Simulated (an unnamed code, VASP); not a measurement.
## One calculation of Si2W, two programs

INCAR

```
SYSTEM = Si2W
ALGO = Normal ; EDIFF = 1E-7
ENCUT = 520 ; ISIF = 2
ISMEAR = 0 ; LASPH = .True.
LCHARG = .False. ; LREAL = .False.
LWAVE = .False. ; NBANDS = 18
NELM = 100 ; PREC = Accurate
SIGMA = 0.15
```

KPOINTS

```
k-points
0
Gamma
  18 18 18
  0 0 0
```

Contents of POSCAR:

```
Si2W
1.0
   -1.5704948423      1.5704948423      3.9976946210
    1.5704948423     -1.5704948423      3.9976946210
    1.5704948423      1.5704948423     -3.9976946210
Si W
2 1
Direct
    0.3132170575      0.3132170575      0.0000000000
    0.6867829425      0.6867829425      0.0000000000
    0.0000000000      0.0000000000      0.0000000000
```

Input for the unnamed code:

```yaml
crystal:
  lattice:
    - [-1.5704948423, 1.5704948423, 3.997694621]
    - [1.5704948423, -1.5704948423, 3.997694621]
    - [1.5704948423, 1.5704948423, -3.997694621]
  atoms:
    - { symbol: Si, position: [0.3132170575, 0.3132170575, 0.0] }
    - { symbol: Si, position: [0.6867829425, 0.6867829425, 0.0] }
    - { symbol: W, position: [0.0, 0.0, 0.0] }
basis:
  ecutwfc: 420
kpoints:
  mp_grid: { grid: [18, 18, 18] }
hamiltonian:
  xc: lda
  pseudopotentials: { kind: paw, paw: { folder: soft_1 } }
scf:
  occupations: { method: gaussian, width: 0.15 }
output:
  forces: true
  stress: true
  eigenvalues: true
```

Alike in both runs: task single point; functional LDA; k mesh 18 × 18 × 18; occupations gaussian, width 0.15 eV; no spin polarisation.

|  | VASP | unnamed code |
| --- | --- | --- |
| version | VASP 6.6.1 | unnamed code |
| potentials or method | VASP PAW LDA potentials, release 64 (Si, W_sv) | scalar-relativistic, plane waves, PAW |
| plane-wave cutoff (eV) | 520 | 420 |
| valence electrons in the cell | 22 | 22 |

```tsv
	VASP	unnamed code	unnamed code less VASP
gap on the k mesh at the Fermi level (eV)	none	none	-
pressure (GPa)	1.2	0.5	-0.68
traceless stress, the component that is largest in VASP (GPa)	-8.35	-8.53	-0.172
rms of the force components (eV/Å)	1.308	1.309	+0.0018
```

The unnamed code warns that its potentials were made for another functional, while VASP's fit it. LDA's correlation is that of Perdew and Zunger in VASP and of Perdew and Wang (1992) in the unnamed code. Atom by atom the forces differ by 0.002 eV/Å (rms over components). A gap of «none» marks a metal or a gap that the smearing closes.

Neither program's run includes spin-orbit coupling.

Time and hardware:

|  | unnamed code | VASP |
| --- | --- | --- |
| wall time | 14 s | not given |
| run on | 2 threads | 1 core |
| processor | Arm Neoverse N1 | Intel Xeon 8259CL |
| launch command | `dft run input.yaml --threads 2 --pin off --max-ram 4096MiB --backend cpu --events-out ev --progress --plain --runs-dir out` | `mpirun -np 1 vasp_std > vasp.out` |

Each time is that of a single run on a host shared with other jobs, which can slow it. A run may also have computed things that aren't shown. The unnamed code was a development build. These times show the scale of the cost.
